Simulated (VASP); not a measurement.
# As in VASP: a series of runs

The runs below take As through single point, relaxation of cell and atoms, with PBE.

Everything below comes from runs of VASP 6.6.1. Logs are shortened: lines on timing, memory, paths and dates and some standing lists are left out, and cuts for length are marked.

## (1) The cell of the first run

The cell holds a slab with vacuum, 1 atom: a = 2.576 Å, b = 2.576 Å, c = 16.000 Å, α = 90.00°, β = 90.00°, γ = 90.00°.

## (2) Single point, PBE

File INCAR:

```
PREC     = Accurate       # precision mode
ENCUT    = 400            # plane-wave cutoff, eV
EDIFF    = 1E-6           # SCF threshold, eV
ISMEAR   = -1             # smearing method
SIGMA    = 0.03           # smearing width, eV
LREAL    = F              # projectors in reciprocal space
LASPH    = T              # aspherical terms in the spheres
NELM     = 120            # most SCF steps
ALGO     = Normal         # electronic algorithm
ISIF     = 2              # what is computed and relaxed
LWAVE    = F              # write WAVECAR
LCHARG   = T              # write CHGCAR
LDIPOL   = T            
IDIPOL   = 3            
DIPOL    = 0.5 0.5 0.500
GGA      = PE             # functional
LELF     = T              # ELF
LVHAR    = T            
LVACPOTAV= T            
NBANDS   = 8              # bands
GGA_COMPAT= F            
NELMDL   = -8
```

File KPOINTS:

```
regular mesh
0
Gamma
  12 12 1
```

File POSCAR:

```
As
1.0
    2.5758509724      0.0000000000      0.0000000000
    0.0000000000      2.5758509724      0.0000000000
    0.0000000000      0.0000000000     16.0000000000
As
1
Direct
    0.0000000000      0.0000000000      0.5000000000
```

Potentials or basis: VASP PAW PBE potentials, release 64 (As).

Started as:

```bash
$ cat potpaw_PBE.64/As/POTCAR > POTCAR
$ mpirun -np 1 vasp_std > vasp.out
```

OUTCAR:

```text
PREC = Accurate
   ENCUT = 400
   EDIFF = 1E-6
   ISMEAR = -1
   LREAL = F
   LASPH = T
   NELM = 120
   ISIF = 2
   GGA = PE
   NELMDL = -8

 ion  position               nearest neighbor table
   1  0.000  0.000  0.500-

  LATTYP: Found a simple tetragonal cell.
 ALAT       =     2.5758509724
 C/A-ratio  =     6.2115394763

  Lattice vectors:

 A1 = (   2.5758509724,   0.0000000000,   0.0000000000)
 A2 = (   0.0000000000,   2.5758509724,   0.0000000000)
 A3 = (   0.0000000000,   0.0000000000,  16.0000000000)

Analysis of symmetry for initial positions (statically):
=====================================================================
 Subroutine PRICEL returns:
 Original cell was already a primitive cell.

 Routine SETGRP: Setting up the symmetry group for a
 simple tetragonal supercell.

 Subroutine GETGRP returns: Found 16 space group operations
 (whereof 16 operations were pure point group operations)
 out of a pool of 16 trial point group operations.

The static configuration has the point symmetry D_4h.

Analysis of symmetry for dynamics (positions and initial velocities):
=====================================================================
 Subroutine PRICEL returns:
 Original cell was already a primitive cell.

 Routine SETGRP: Setting up the symmetry group for a
 simple tetragonal supercell.

 Subroutine GETGRP returns: Found 16 space group operations
 (whereof 16 operations were pure point group operations)
 out of a pool of 16 trial point group operations.

The dynamic configuration has the point symmetry D_4h.

 Subroutine INISYM returns: Found 16 space group operations
 (whereof 16 operations are pure point group operations),
 and found     1 'primitive' translations

----------------------------------------------------------------------------------------

                                     Primitive cell

  volume of cell :     106.1601

  direct lattice vectors                    reciprocal lattice vectors
     2.575850972  0.000000000  0.000000000     0.388221217  0.000000000  0.000000000
     0.000000000  2.575850972  0.000000000     0.000000000  0.388221217  0.000000000
     0.000000000  0.000000000 16.000000000     0.000000000  0.000000000  0.062500000

  length of vectors
     2.575850972  2.575850972 16.000000000     0.388221217  0.388221217  0.062500000

  position of ions in fractional coordinates (direct lattice)
     0.000000000  0.000000000  0.500000000

  ion indices of the primitive-cell ions
   primitive index   ion index
                 1           1

----------------------------------------------------------------------------------------

 KPOINTS: regular mesh

Automatic generation of k-mesh.
 Grid dimensions read from file:
 generate k-points for:   12   12    1

 Generating k-lattice:

  Cartesian coordinates                     Fractional coordinates (reciprocal lattice)
     0.032351768  0.000000000  0.000000000     0.083333333  0.000000000  0.000000000
     0.000000000  0.032351768  0.000000000     0.000000000  0.083333333  0.000000000
     0.000000000  0.000000000  0.062500000     0.000000000  0.000000000  1.000000000

  Length of vectors
     0.032351768  0.032351768  0.062500000

  Shift w.r.t. Gamma in fractional coordinates (k-lattice)
     0.000000000  0.000000000  0.000000000

 Subroutine IBZKPT returns following result:
 ===========================================

 Found     28 irreducible k-points:

 Following reciprocal coordinates:
            Coordinates               Weight
  0.000000  0.000000  0.000000      1.000000
  0.083333  0.000000  0.000000      4.000000
  0.166667  0.000000  0.000000      4.000000
  0.250000  0.000000  0.000000      4.000000
  0.333333  0.000000  0.000000      4.000000
  0.416667  0.000000  0.000000      4.000000
[... 16 lines left out ...]
  0.333333  0.333333  0.000000      4.000000
  0.416667  0.333333  0.000000      8.000000
 [... further k-points ...]
   k-points           NKPTS =     28   k-points in BZ     NKDIM =     28   number of bands    NBANDS=      8
   number of dos      NEDOS =    301   number of ions     NIONS =      1
   total plane-waves  NPLWV =  34992
   dimension x,y,z NGX =    18 NGY =   18 NGZ =  108
   dimension x,y,z NGXF=    36 NGYF=   36 NGZF=  216
   ions per type =               1
   NGX,Y,Z   is equivalent  to a cutoff of  11.62, 11.62, 11.22 a.u.
   NGXF,Y,Z  is equivalent  to a cutoff of  23.23, 23.23, 22.44 a.u.
 SYSTEM =  unknown system
   PREC   = accura    normal or accurate (medium, high low for compatibility)
   ISTART =      0    job   : 0-new  1-cont  2-samecut
   ICHARG =      2    charge: 1-file 2-atom 10-const
   ISPIN  =      1    spin polarized calculation?
   LNONCOLLINEAR =      F non collinear calculations
   LSORBIT =      F    spin-orbit coupling
   LASPH  =      T    aspherical Exc in radial PAW
   ENCUT  =  400.0 eV  29.40 Ry    5.42 a.u.   4.20  4.20 26.09*2*pi/ulx,y,z
   NELM   =    120;   NELMIN=  2; NELMDL= -8     # of ELM steps
   EDIFF  = 0.1E-05   stopping-criterion for ELM
   LREAL  =      F    real-space projection
   EDIFFG = 0.1E-04   stopping-criterion for IOM
   NSW    =      0    number of steps for IOM
   IBRION =     -1    ionic relax: 0-MD 1-quasi-New 2-CG
   NFREE  =      0    steps in history (QN), initial steepest desc. (CG)
   ISIF   =      2    stress and relaxation
   ISYM   =      2    0-nonsym 1-usesym 2-fastsym
   POTIM  = 0.5000    time-step for ionic-motion
   TEBEG  =    0.0;   TEEND  =   0.0 temperature during run
   PSTRESS=    0.0 pullay stress
   NELECT =       5.0000    total number of electrons
   NUPDOWN=      -1.0000    fix difference up-down
   EMIN   =  10.00;   EMAX   =-10.00  energy-range for DOS
   EFERMI =   0.00;   METHOD = LEGACY
   ISMEAR =    -1;   SIGMA  =   0.03  broadening in eV -4-tet -1-fermi 0-gaus
   EFERMI_NEDOS =   21; number of points for ismear=-14 and -15
   IALGO  =     38    algorithm
   IMIX   =      4    mixing-type and parameters
     AMIX     =   0.40;   BMIX     =  1.00
     AMIX_MAG =   1.60;   BMIX_MAG =  1.00
  volume/ion in A,a.u.               =     106.16       716.40
  Fermi-wavevector in a.u.,A,eV,Ry     =   0.591214  1.117232  4.755691  0.349533
  Thomas-Fermi vector in A             =   1.639555
   LORBIT       =      0    0 simple, 1 ext, 2 COOP (PROOUT), +10 PAW based schemes
   GGA     = PE    functional components
   LHFCALC =     F    Hartree Fock is set to
   AEXX    =    0.0000 exact exchange contribution
   IVDW    =     0    specifies the selected vdW correction
   LEPSILON=     F    determine dielectric tensor
   LRPA    =     F    only Hartree local field effects (RPA)
 non-spin polarized calculation
  energy-cutoff  :      400.00
  volume of cell :      106.16
 maximum number of plane-waves:      1954
 NGX is ok and might be reduce to    18
   NGX =  9   NGY =  9   NGZ = 53

 dipolmoment           0.000000      0.000000     -0.000000 electrons x Angstroem

 number of electron       5.0000001 magnetization

 dipolmoment           0.000000      0.000000      0.000000 electrons x Angstroem

 Free energy of the ion-electron system (eV)
  ---------------------------------------------------
  ext. energy  EPLUGINS =         0.00000000
  ---------------------------------------------------
  free energy    TOTEN  =        -4.05054832 eV

  energy without entropy =       -4.04506673  energy(sigma->0) =       -4.04780752

 E-fermi :  -3.0646     XC(G=0):  -2.7774

 val. band max:       -3.0948318172   @ k =   0.2500   0.1667   0.0000
 cond. band min:      -3.0164932785   @ k =   0.5000   0.0000   0.0000
 fundamental gap:      0.0783385388
 Fermi energy:        -3.0646095122

 k-point     1 :       0.0000    0.0000    0.0000
  band No.  band energies     occupation
      1     -16.8739      2.00000
      2      -6.5360      2.00000
      3       0.5803      0.00000
      4       1.8438      0.00000
      5       2.2817      0.00000
      6       3.8062      0.00000
      7       3.8062      0.00000
      8       4.1906      0.00000

 k-point     2 :       0.0833    0.0000    0.0000
  band No.  band energies     occupation
      1     -16.7262      2.00000
      2      -6.3904      2.00000
      3       0.7352      0.00000
      4       1.9982      0.00000
      5       2.0389      0.00000
      6       2.4399      0.00000
      7       3.9406      0.00000
      8       4.3427      0.00000

 k-point     3 :       0.1667    0.0000    0.0000
  band No.  band energies     occupation
      1     -16.2856      2.00000
      2      -5.9598      2.00000
      3      -0.8020      0.00000
      4       1.2021      0.00000
      5       2.4581      0.00000
      6       2.9097      0.00000
      7       4.3326      0.00000
      8       4.7918      0.00000

 k-point     4 :       0.2500    0.0000    0.0000
  band No.  band energies     occupation
      1     -15.5630      2.00000
      2      -5.2683      2.00000
      3      -3.5776      2.00000
      4       1.9777      0.00000
      5       3.2046      0.00000
      6       3.6940      0.00000
      7       4.9423      0.00000
      8       5.4653      0.00000

 k-point     5 :       0.3333    0.0000    0.0000
  band No.  band energies     occupation
      1     -14.5933      2.00000
      2      -6.0678      2.00000
      3      -4.3786      2.00000
      4       3.0621      0.00000
      5       3.9837      0.00000
      6       4.7915      0.00000
      7       5.1906      0.00000
      8       5.6798      0.00000
[... 177 lines left out ...]
 k-point    22 :       0.5000    0.2500    0.0000
  band No.  band energies     occupation
      1     -11.5514      2.00000
      2      -7.8362      2.00000
      3      -1.7966      0.00000
      4      -0.1693      0.00000
      5       3.6277      0.00000
      6       5.6385      0.00000
      7       7.3688      0.00000
      8       7.9722      0.00000

 k-point    23 :       0.3333    0.3333    0.0000
  band No.  band energies     occupation
      1     -12.3019      2.00000
      2      -4.6290      2.00000
      3      -3.2857      1.99874
      4      -2.2627      0.00000
      5       5.2424      0.00000
      6       5.9687      0.00000
      7       6.1562      0.00000
      8       7.3342      0.00000

 k-point    24 :       0.4167    0.3333    0.0000
  band No.  band energies     occupation
      1     -11.1920      2.00000
      2      -6.1210      2.00000
      3      -3.0111      0.28801
      4      -1.3900      0.00000
      5       4.1039      0.00000
      6       5.2476      0.00000
      7       7.0308      0.00000
      8       7.9650      0.00000

 [... further k-points ...]
[... 5 lines left out ...]
  --------------------------------------------------------------------------------------
  -------------------------------------------------------------------------------------
  Total        0.0438122      0.0438122     -0.0035914      0.0000000      0.0000000     -0.0000000
  in kB        0.6612171      0.6612171     -0.0542014      0.0000000      0.0000000     -0.0000000
  external PRESSURE =       0.4227443 kB  Pullay stress =       0.0000000 kB

 VOLUME and BASIS-vectors are now :
 -----------------------------------------------------------------------------
  energy-cutoff  :      400.00
  volume of cell :      106.16
      direct lattice vectors                 reciprocal lattice vectors
     2.575850972  0.000000000  0.000000000     0.388221217  0.000000000  0.000000000
     0.000000000  2.575850972  0.000000000     0.000000000  0.388221217  0.000000000
     0.000000000  0.000000000 16.000000000     0.000000000  0.000000000  0.062500000

 POSITION                                       TOTAL-FORCE (eV/Angst)
 -----------------------------------------------------------------------------------
      0.00000      0.00000      8.00000         0.000000      0.000000      0.000000
 -----------------------------------------------------------------------------------
    total drift:                               -0.000000      0.000000      0.000000

  FREE ENERGIE OF THE ION-ELECTRON SYSTEM (eV)
  ---------------------------------------------------
  free  energy   TOTEN  =        -4.0505483185 eV

  energy  without entropy=       -4.0450667307  energy(sigma->0) =       -4.04780752

 vacuum level on the upper side and lower side of the slab         1.989         1.989
```

It took 26 s on 1 thread of Intel Xeon 8481C, shared host; peak memory 0.18 GiB.

Results:

```yaml
Free_energy: -4.0505 eV
Band_gap_on_the_k_mesh: zero (an odd number of electrons rules out a gap without spin polarisation)
```

Levels at points of the mesh, in eV from the Fermi level:
| k point | band 1 | band 2 | band 3 | band 4 | band 5 | band 6 |
| --- | --- | --- | --- | --- | --- | --- |
| (0.00, 0.00, 0.00) | -13.81 | -3.47 | 3.64 | 4.91 | 5.35 | 6.87 |
| (0.50, 0.00, 0.00) | -9.82 | -5.95 | 0.05 | 5.37 | 8.98 | 9.46 |
| (0.50, 0.50, 0.00) | -5.40 | -2.89 | -2.89 | 3.29 | 4.28 | 9.66 |

Caveat: an odd number of electrons without spin polarisation forces a metal; a magnetic or distorted state may lie lower.

## (3) Relaxation of cell and atoms, PBE

This run uses another cell than the first one.

File INCAR:

```
ALGO = Normal ; DIPOL = 0.5 0.5 0.462
EDIFF = 1E-7 ; EDIFFG = -0.01
ENCUT = 500 ; GGA = PE
GGA_COMPAT = F ; IBRION = 2
IDIPOL = 3 ; ISIF = 3
ISMEAR = -1 ; LASPH = T
LCHARG = F ; LDIPOL = T
LREAL = F ; LWAVE = F
NELM = 120 ; NELMDL = -8
NELMIN = 4 ; NSW = 32
PREC = Accurate ; SIGMA = 0.03
```

File KPOINTS:

```
k-points
0
Gamma
  12 12 1
```

File POSCAR:

```
As
1.0
    2.5758509724      0.0000000000      0.0000000000
    0.0000000000      2.5758509724      0.0000000000
    0.0000000000      0.0000000000     23.8000000000
As
1
Direct
    0.0000000000      0.0000000000      0.4621848740
```

Potentials or basis: VASP PAW PBE potentials, release 64 (As).

Started as:

```bash
$ cat potpaw_PBE.64/As/POTCAR > POTCAR
$ mpirun -np 1 vasp_std > vasp.out
```

Run time: 67 s. Hardware: 1 thread of Intel Xeon 8481C, shared host; peak memory 0.25 GiB.

The run converged. Its results:

```yaml
Free_energy: -4.0507 eV
Relaxed_cell: a = 2.580 Å, b = 2.580 Å, c = 23.799 Å, α = 90.00°, β = 90.00°, γ = 90.00°
Space_group_after_relaxing_to_0.1_Å: P4/mmm (No. 123)
Energy_gained_by_relaxing: 0.1 meV/atom
Ionic_steps: 3
Band_gap_on_the_k_mesh: zero (an odd number of electrons rules out a gap without spin polarisation)
```

Final structure:
```yaml
crystal:
  lattice:
    - [2.58001, 0.00000, 0.00000]
    - [0.00000, 2.58001, 0.00000]
    - [0.00000, 0.00000, 23.79901]
  atoms:
    - { symbol: As, position: [0.00000, 0.00000, 0.46218] }
```

Levels at points of the mesh, in eV from the Fermi level:
```
           k point  band 1  band 2  band 3  band 4  band 5  band 6
(0.00, 0.00, 0.00)  -13.77   -3.45    3.66    4.83    5.12    5.80
(0.50, 0.00, 0.00)   -9.81   -5.92    0.05    5.38    8.98    9.46
(0.50, 0.50, 0.00)   -5.43   -2.88   -2.88    3.27    4.29    9.65
```

Caveat: an odd number of electrons without spin polarisation forces a metal; a magnetic or distorted state may lie lower.

The gap in the log of VASP goes by the Fermi energy; the results here count the filled bands.